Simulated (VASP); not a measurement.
A run of VASP 6.6.1:

Contents of INCAR:

```
SYSTEM = BP
PREC = Accurate ; ENCUT = 600
EDIFF = 1E-7 ; ISMEAR = 0
SIGMA = 0.02 ; LREAL = .False.
LASPH = .True. ; NELM = 100
ALGO = Normal ; ISIF = 3
LWAVE = .False. ; LCHARG = .False.
GGA = PE ; IBRION = 2
NSW = 100 ; EDIFFG = -0.01
```

The input KPOINTS:

```
regular mesh
0
Gamma
  8 8 8
  0 0 0
```

Contents of POSCAR:

```
BP
1.0
    0.0000000000      5.4276514997      3.2134801255
    3.2074422766      0.0000000000      3.2134801255
    3.2074422766      5.4276514997      0.0000000000
B P
4 4
Direct
    0.0296835608      0.3477692822      0.9053702777
    0.3477692822      0.0296835608      0.7171768793
    0.3446297223      0.5328231207      0.2203164392
    0.5328231207      0.3446297223      0.9022307178
    0.9207990438      0.5216117031      0.6558807690
    0.5216117031      0.9207990438      0.9017084840
    0.5941192310      0.3482915160      0.3292009562
    0.3482915160      0.5941192310      0.7283882969
```

Potentials or basis: VASP PAW PBE potentials, release 64 (B, P).

Command:

```bash
$ cat potpaw_PBE.64/B/POTCAR potpaw_PBE.64/P/POTCAR > POTCAR
$ mpirun -np 1 vasp_std > vasp.out
```

Hardware: 1 thread of Intel(R) Xeon(R) 6975P-C (Granite Rapids), with other jobs on the host.

Problem. Estimate the wall time of this run.

Solution. It took 7.7 min on 1 thread of Intel(R) Xeon(R) 6975P-C (Granite Rapids), on a shared host, peak memory 0.43 GiB. Counts: scf iterations 37, k points 95, ion steps 5.
